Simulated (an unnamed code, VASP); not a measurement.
**Ga2O3: VASP beside the unnamed code**

```
Ga O
1.0
     6.12741   -1.51956   -0.00253
     6.12741    1.51956   -0.00253
    -1.38364    0.00000    5.47185
Ga O
4 6
Cartesian
  3.2130 0.0000 3.7672
  7.6582 0.0000 1.6995
  10.8896 0.0000 1.1504
  -0.0184 0.0000 4.3164
  5.1177 0.0000 4.0637
  5.7534 0.0000 1.4031
  9.5271 0.0000 2.3934
  1.3441 0.0000 3.0734
  1.8889 0.0000 0.5784
  8.9823 0.0000 4.8883
```

Change from the starting cell: uniaxial_z strain -3.0%.

Alike in both runs: task single point; functional r2SCAN; k mesh 8 × 8 × 4; no spin polarisation.

|  | VASP | unnamed code |
| --- | --- | --- |
| version | VASP 6.6.1 | unnamed code |
| potentials or method | VASP PAW PBE potentials, release 64 (Ga_d, O) | plane waves, PAW |
| plane-wave cutoff (eV) | 520 | 500 |
| occupations | gaussian, width 0.01 eV | fixed |
| valence electrons in the cell | 88 | 88 |

|  | VASP | unnamed code | unnamed code less VASP |
| --- | --- | --- | --- |
| gap on the k mesh at the Fermi level (eV) | 3.19 | 3.21 | +0.017 |
| pressure (GPa) | 8.2 | 6.1 | -2.03 |
| traceless stress, the component that is largest in VASP (GPa) | 5.00 | 5.03 | +0.037 |
| rms of the force components (eV/Å) | 0.035 | 0.001 | -0.0347 |

VASP's potentials were made for PBE, not for r2SCAN. Atom by atom the forces differ by 0.035 eV/Å (rms over components).

Time and hardware:

- unnamed code: 26 s of wall time on 2 threads of an AMD EPYC 7R13 (Zen 3), started by `dft run input.yaml --threads 2 --pin off --max-ram 29491MiB --backend cpu --events-out ev --progress --plain --runs-dir out`.

Each run was timed once on a shared host, so it is rough. A time includes anything else that the run computed. The unnamed code was a development build. These times show the scale of the cost.
